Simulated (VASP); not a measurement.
Write the native input for VASP 6.6.1 that does the following.

```yaml
Task: single point
Functional: PBEsol
Potentials_or_basis: VASP PAW PBE potentials, release 64 (B)
Cutoff: 500 eV
k_mesh: 8 × 8 × 8
Occupations: gaussian, width 0.05 eV
Spin: no spin polarisation
Dipole_correction: no
Further_INCAR_settings: ALGO = Normal; EDIFF = 1e-06; NBANDS = 30
```

The structure of B lies in POSCAR:

```
B
1.0
    2.4377431504      1.4074316641      4.1662080793
   -2.4377431504      1.4074316641      4.1662080793
    0.0000000000     -2.8148633282      4.1662080793
B
12
Direct
    0.0106210637      0.6538248266      0.0106210637
    0.0106210637      0.0106210637      0.6538248266
    0.6538248266      0.0106210637      0.0106210637
    0.9893789363      0.3461751734      0.9893789363
    0.9893789363      0.9893789363      0.3461751734
    0.3461751734      0.9893789363      0.9893789363
    0.2216069904      0.6298698206      0.2216069904
    0.2216069904      0.2216069904      0.6298698206
    0.6298698206      0.2216069904      0.2216069904
    0.7783930096      0.3701301794      0.7783930096
    0.7783930096      0.7783930096      0.3701301794
    0.3701301794      0.7783930096      0.7783930096
```

The input as run:

INCAR

```
PREC     = Accurate       # precision mode
ENCUT    = 500            # plane-wave cutoff, eV
EDIFF    = 1E-6           # SCF threshold, eV
ISMEAR   = 0              # smearing method
SIGMA    = 0.05           # smearing width, eV
LREAL    = F              # projectors in reciprocal space
LASPH    = T              # aspherical terms in the spheres
NELM     = 120            # most SCF steps
ALGO     = Normal         # electronic algorithm
ISIF     = 2              # what is computed and relaxed
LWAVE    = F              # write WAVECAR
LCHARG   = T              # write CHGCAR
GGA      = PS             # functional
LELF     = T              # ELF
LVHAR    = T            
NBANDS   = 30             # bands
GGA_COMPAT= F
```

KPOINTS

```
regular mesh
0
Gamma
  8 8 8
```

Potentials or basis: VASP PAW PBE potentials, release 64 (B).

The run is started by

```console
$ cat potpaw_PBE.64/B/POTCAR > POTCAR
$ mpirun -np 1 vasp_std > vasp.out
```

Results of the run:

```yaml
Pressure: 0.5 GPa
Largest_force: 0.037 eV/Å
Band_gap_on_the_k_mesh: 1.34 eV (least direct gap 1.67 eV)
```

Caveat: the PAW data sets were made with another functional, which shifts forces and pressure a little.

Run time: 2 min on 1 thread of Oxide Virtual Turin-like Processor (shared host), peak memory 0.25 GiB.
